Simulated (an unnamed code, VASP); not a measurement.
**One calculation of K3SrAg3, two programs**

```
CELL_PARAMETERS angstrom
5.95378 0.00000 0.00000
0.00000 5.95378 0.00000
0.00000 0.00000 5.95378
ATOMIC_POSITIONS crystal
K 0.00000 0.50000 0.50000
K 0.50000 0.50000 0.00000
K 0.50000 0.00000 0.50000
Sr 0.50000 0.50000 0.50000
Ag 0.00000 0.50000 0.00000
Ag 0.50000 0.00000 0.00000
Ag 0.00000 0.00000 0.50000
```

Change from the starting cell: species swapped into the Ce3GaBr3 type (Pm-3m, No. 221).

Alike in both runs: task relaxation of cell and atoms; functional PBE; k mesh 4 × 4 × 4; occupations gaussian, width 0.1 eV; no spin polarisation.

|  | VASP | unnamed code |
| --- | --- | --- |
| version | VASP 6.6.1 | unnamed code |
| potentials or method | VASP PAW PBE potentials, release 64 (K_sv, Sr_sv, Ag), cutoff 600 eV | scalar-relativistic, plane waves, PAW |
| valence electrons in the cell | 70 | 94 |

The unnamed code gave:

```
gap on the k mesh at the Fermi level, each at its own relaxed structure (eV)  : 0.19
relaxed volume (Å³/atom)                                                      : 57.64
relaxed length of the cell vector where the two differ most in proportion (Å) : 7.389
```

Problem. Estimate VASP's values.

Solution. gap on the k mesh at the Fermi level, each at its own relaxed structure (eV): 0.20; relaxed volume (Å³/atom): 58.17; relaxed length of the cell vector where the two differ most in proportion (Å): 7.412.

VASP's potentials hold 70 valence electrons a cell and the unnamed code's 94, so a difference there can come from the potentials and not from the codes.

Noted on VASP's run: the volume moved by over 15 %.

Time and hardware:

|  | VASP | unnamed code |
| --- | --- | --- |
| wall time | not given | 85 s |
| run on | 1 core | 1 thread |
| processor | Intel Xeon 8259CL | Intel Xeon Platinum 8488C (Sapphire Rapids) |
| launch command | `mpirun -np 1 vasp_std > vasp.out` | `dft run input.yaml --threads 1 --pin off --max-ram 2048MiB --backend cpu --events-out ev --progress --plain --runs-dir out` |

Each time is that of a single run on a host shared with other jobs, which can slow it. The unnamed code's time covers its whole relaxation, of 9 steps. The unnamed code was a development build.
